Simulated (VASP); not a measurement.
# Mg2C3 (R3m) in VASP: single point with PBE

Aim: the single point of Mg2C3 with PBE.

Everything below comes from runs of VASP 6.6.1. Logs are shortened: lines on timing, memory, paths and dates and some standing lists are left out, and cuts for length are marked.

## (1) The cell of the first run

Symmetry: R3m, No. 160, trigonal system. The conventional cell has a = 4.820 Å, b = 4.820 Å, c = 9.131 Å, α = 90.00°, β = 90.00°, γ = 120.00°. Within 2.8 Å of Mg (site symmetry 3m) lie 6 C at 2.09 to 2.37 Å. Mg (site symmetry 3m) has 9 C at 2.54 to 2.55 Å and 6 Mg at 3.16 to 3.19 Å within 3.4 Å. C (site symmetry m) has 2 C at 1.50 Å within 2.0 Å.

The cell was generated, and may not be a known phase.

## (2) Single point, PBE

INCAR

```
ALGO = Normal
EDIFF = 1E-6
ENCUT = 600
GGA = PE
GGA_COMPAT = False
ISIF = 2
ISMEAR = 0
LASPH = True
LCHARG = True
LELF = True
LREAL = False
LVHAR = True
LWAVE = False
NBANDS = 16
NELM = 120
PREC = Accurate
SIGMA = 0.2
```

KPOINTS

```
k-points
0
Gamma
  4 4 4
```

POSCAR

```
Mg2C3
1.0
    2.4099860061      1.3914060681      3.0436466768
   -2.4099860061      1.3914060681      3.0436466768
    0.0000000000     -2.7828121400      3.0436466751
Mg C
2 3
Direct
    0.8782392057      0.8782392057      0.8782392057
    0.3752148774      0.3752148774      0.3752148774
    0.7404025385      0.4297837099      0.7404025385
    0.7404025385      0.7404025385      0.4297837099
    0.4297837099      0.7404025385      0.7404025385
```

Potentials or basis: VASP PAW PBE potentials, release 64 (Mg, C).

Launch:

```console
$ cat potpaw_PBE.64/Mg/POTCAR potpaw_PBE.64/C/POTCAR > POTCAR
$ mpirun -np 1 vasp_std > vasp.out
```

OUTCAR:

```text
EDIFF = 1E-6
   ENCUT = 600
   GGA = PE
   ISIF = 2
   ISMEAR = 0
   LASPH = True
   LREAL = False
   NELM = 120
   PREC = Accurate

 ion  position               nearest neighbor table
   1  0.878  0.878  0.878-   5 2.09   3 2.09   4 2.09   3 2.37   5 2.37   4 2.37   2 3.16   2 3.16
                             2 3.16   2 3.19   2 3.19   2 3.19
   2  0.375  0.375  0.375-   4 2.54   3 2.54   5 2.54   5 2.55   3 2.55   4 2.55   4 2.55   3 2.55
                             5 2.55   1 3.16   1 3.16   1 3.16   1 3.19   1 3.19   1 3.19
   3  0.740  0.430  0.740-   5 1.50   4 1.50   1 2.09   1 2.37   2 2.54   2 2.55   2 2.55
   4  0.740  0.740  0.430-   3 1.50   5 1.50   1 2.09   1 2.37   2 2.54   2 2.55   2 2.55
   5  0.430  0.740  0.740-   3 1.50   4 1.50   1 2.09   1 2.37   2 2.54   2 2.55   2 2.55

  LATTYP: Found a trigonal (rhomboedric) cell.
 ALAT       =     4.1240548601
 COS(alpha) =     0.3170165664

  Lattice vectors:

 A1 = (   2.4099860061,   1.3914060681,   3.0436466768)
 A2 = (  -2.4099860061,   1.3914060681,   3.0436466768)
 A3 = (   0.0000000000,  -2.7828121400,   3.0436466751)

Analysis of symmetry for initial positions (statically):
=====================================================================
 Subroutine PRICEL returns:
 Original cell was already a primitive cell.

 Routine SETGRP: Setting up the symmetry group for a
 trigonal (rhombohedral) supercell.

 Subroutine GETGRP returns: Found  6 space group operations
 (whereof  6 operations were pure point group operations)
 out of a pool of 12 trial point group operations.

The static configuration has the point symmetry C_3v.

Analysis of symmetry for dynamics (positions and initial velocities):
=====================================================================
 Subroutine PRICEL returns:
 Original cell was already a primitive cell.

 Routine SETGRP: Setting up the symmetry group for a
 trigonal (rhombohedral) supercell.

 Subroutine GETGRP returns: Found  6 space group operations
 (whereof  6 operations were pure point group operations)
 out of a pool of 12 trial point group operations.

The dynamic configuration has the point symmetry C_3v.

 Subroutine INISYM returns: Found  6 space group operations
 (whereof  6 operations are pure point group operations),
 and found     1 'primitive' translations

----------------------------------------------------------------------------------------

                                     Primitive cell

  volume of cell :      61.2370
[... 88 lines left out ...]
   NFREE  =      0    steps in history (QN), initial steepest desc. (CG)
   ISIF   =      2    stress and relaxation
   ISYM   =      2    0-nonsym 1-usesym 2-fastsym
   POTIM  = 0.5000    time-step for ionic-motion
   TEBEG  =    0.0;   TEEND  =   0.0 temperature during run
   PSTRESS=    0.0 pullay stress
   NELECT =      16.0000    total number of electrons
   NUPDOWN=      -1.0000    fix difference up-down
   EMIN   =  10.00;   EMAX   =-10.00  energy-range for DOS
   EFERMI =   0.00;   METHOD = LEGACY
   ISMEAR =     0;   SIGMA  =   0.20  broadening in eV -4-tet -1-fermi 0-gaus
   EFERMI_NEDOS =   21; number of points for ismear=-14 and -15
   IALGO  =     38    algorithm
   IMIX   =      4    mixing-type and parameters
     AMIX     =   0.40;   BMIX     =  1.00
     AMIX_MAG =   1.60;   BMIX_MAG =  1.00
  volume/ion in A,a.u.               =      12.25        82.65
  Fermi-wavevector in a.u.,A,eV,Ry     =   1.046591  1.977770 14.903169  1.095352
  Thomas-Fermi vector in A             =   2.181435
   LORBIT       =      0    0 simple, 1 ext, 2 COOP (PROOUT), +10 PAW based schemes
   GGA     = PE    functional components
   LHFCALC =     F    Hartree Fock is set to
   AEXX    =    0.0000 exact exchange contribution
   IVDW    =     0    specifies the selected vdW correction
   LEPSILON=     F    determine dielectric tensor
   LRPA    =     F    only Hartree local field effects (RPA)
 non-spin polarized calculation
 Gauss-broadening in eV      SIGMA  =   0.20
  energy-cutoff  :      600.00
  volume of cell :       61.24
 maximum number of plane-waves:      2059
 NGX is ok and might be reduce to    36
   NGX = 17   NGY = 17   NGZ = 17

 number of electron      16.0000000 magnetization

 Free energy of the ion-electron system (eV)
  ---------------------------------------------------
  ext. energy  EPLUGINS =         0.00000000
  ---------------------------------------------------
  free energy    TOTEN  =       -26.53680827 eV

  energy without entropy =      -26.50322321  energy(sigma->0) =      -26.52001574

 E-fermi :   4.6033     XC(G=0):  -9.8079

 val. band max:        4.4834726932   @ k =   0.5000   0.2500   0.2500
 cond. band min:       4.6891569636   @ k =   0.2500   0.0000  -0.0000
 fundamental gap:      0.2056842705
 Fermi energy:         4.6033353143

 k-point     1 :       0.0000    0.0000    0.0000
  band No.  band energies     occupation
      1     -13.9180      2.00000
      2      -3.8122      2.00000
      3      -3.8122      2.00000
      4      -3.0280      2.00000
      5      -0.9809      2.00000
      6       0.9776      2.00000
[... 224 lines left out ...]
      3      -4.2468      2.00000
      4      -3.3426      2.00000
      5      -1.6410      2.00000
      6       0.7832      2.00000
[... 8 lines left out ...]
     15      12.1896      0.00000
     16      12.6478      0.00000

------------------------ aborting loop because EDIFF is reached ----------------------------------------

  FORCE on cell =-STRESS in cart. coord.  units (eV):
  Direction    XX          YY          ZZ          XY          YZ          ZX
  --------------------------------------------------------------------------------------
  -------------------------------------------------------------------------------------
  Total       -0.0522989     -0.0522989     -0.2596711      0.0000000      0.0000000      0.0000000
  in kB       -1.3683250     -1.3683250     -6.7939174      0.0000000      0.0000000      0.0000000
  external PRESSURE =      -3.1768558 kB  Pullay stress =       0.0000000 kB

 VOLUME and BASIS-vectors are now :
 -----------------------------------------------------------------------------
  energy-cutoff  :      600.00
  volume of cell :       61.24
      direct lattice vectors                 reciprocal lattice vectors
     2.409986006  1.391406068  3.043646677     0.207470084  0.119782909  0.109517749
    -2.409986006  1.391406068  3.043646677    -0.207470084  0.119782909  0.109517749
     0.000000000 -2.782812140  3.043646675     0.000000000 -0.239565818  0.109517749

 POSITION                                       TOTAL-FORCE (eV/Angst)
 -----------------------------------------------------------------------------------
      0.00000     -0.00000      8.01915         0.000000     -0.000000      0.000367
      0.00000     -0.00000      3.42606         0.000000     -0.000000      0.076967
      0.74859     -0.43220      5.81516         0.117534     -0.067858     -0.025778
      0.00000      0.86439      5.81516         0.000000      0.135716     -0.025778
     -0.74859     -0.43220      5.81516        -0.117534     -0.067858     -0.025778
 -----------------------------------------------------------------------------------
    total drift:                                0.000000     -0.000000     -0.000047

  FREE ENERGIE OF THE ION-ELECTRON SYSTEM (eV)
  ---------------------------------------------------
  free  energy   TOTEN  =       -26.5368082742 eV

  energy  without entropy=      -26.5032232149  energy(sigma->0) =      -26.52001574
```

OSZICAR:

```text
N       E                     dE             d eps       ncg     rms          rms(c)
DAV:   1     0.492250342436E+02    0.49225E+02   -0.71378E+03   416   0.953E+02
DAV:   2    -0.249773434788E+02   -0.74202E+02   -0.66803E+02   560   0.167E+02
DAV:   3    -0.300680603775E+02   -0.50907E+01   -0.50383E+01   584   0.445E+01
DAV:   4    -0.301267876651E+02   -0.58727E-01   -0.58669E-01   488   0.558E+00
DAV:   5    -0.301277062198E+02   -0.91855E-03   -0.91831E-03   584   0.669E-01    0.837E+00
DAV:   6    -0.267944889237E+02    0.33332E+01   -0.49893E+00   504   0.128E+01    0.336E+00
DAV:   7    -0.265672897347E+02    0.22720E+00   -0.82444E-01   584   0.541E+00    0.193E+00
DAV:   8    -0.265396816116E+02    0.27608E-01   -0.76268E-02   528   0.188E+00    0.244E-01
DAV:   9    -0.265368633738E+02    0.28182E-02   -0.17109E-02   576   0.841E-01    0.144E-01
DAV:  10    -0.265368289258E+02    0.34448E-04   -0.13441E-03   552   0.237E-01    0.439E-02
DAV:  11    -0.265368110939E+02    0.17832E-04   -0.91397E-05   568   0.699E-02    0.371E-02
DAV:  12    -0.265368090870E+02    0.20070E-05   -0.50742E-05   544   0.383E-02    0.748E-03
DAV:  13    -0.265368082742E+02    0.81273E-06   -0.31492E-06   528   0.102E-02
   1 F= -.26536808E+02 E0= -.26520016E+02  d E =-.335851E-01
```

It took 19 s on 1 thread of Intel Xeon (Emerald Rapids), shared host; peak memory 0.21 GiB.

What came out:

| Item | Value |
| --- | --- |
| Free energy | -26.5368 eV |
| Pressure | -0.3 GPa |
| Largest force | 0.138 eV/Å |
| Band gap on the k mesh | zero (bands 8 and 9 overlap by 1.45 eV) |

Forces on the atoms (eV/Å):
```
Mg   0.000  0.000  0.000
Mg   0.000  0.000  0.077
C    0.118 -0.068 -0.026
C    0.000  0.136 -0.026
C   -0.118 -0.068 -0.026
```

Stress tensor (GPa, compression positive):
```
-0.14  0.00  0.00
 0.00 -0.14  0.00
 0.00  0.00 -0.68
```

Levels at points of the mesh, in eV from the Fermi level:
```
           k point  band 5  band 6  band 7  band 8  band 9  band 10  band 11  band 12
(0.00, 0.00, 0.00)   -5.58   -3.63   -3.63   -0.14   -0.14     2.83     5.25     6.53
(0.50, 0.00, 0.00)   -5.97   -3.05   -2.65   -0.99    0.16     1.93     3.32     4.52
(0.50, 0.50, 0.00)   -5.42   -3.88   -2.26   -1.47    1.78     2.21     3.30     5.75
(0.50, 0.50, 0.50)   -6.24   -3.82   -3.82    1.31    1.31     2.31     4.35     6.86
```

Caveat: the k points lie up to 0.41 Å⁻¹ apart, too coarse for converged energies and pressures of a metal.

The gap in the log of VASP goes by the Fermi energy; the results here count the filled bands.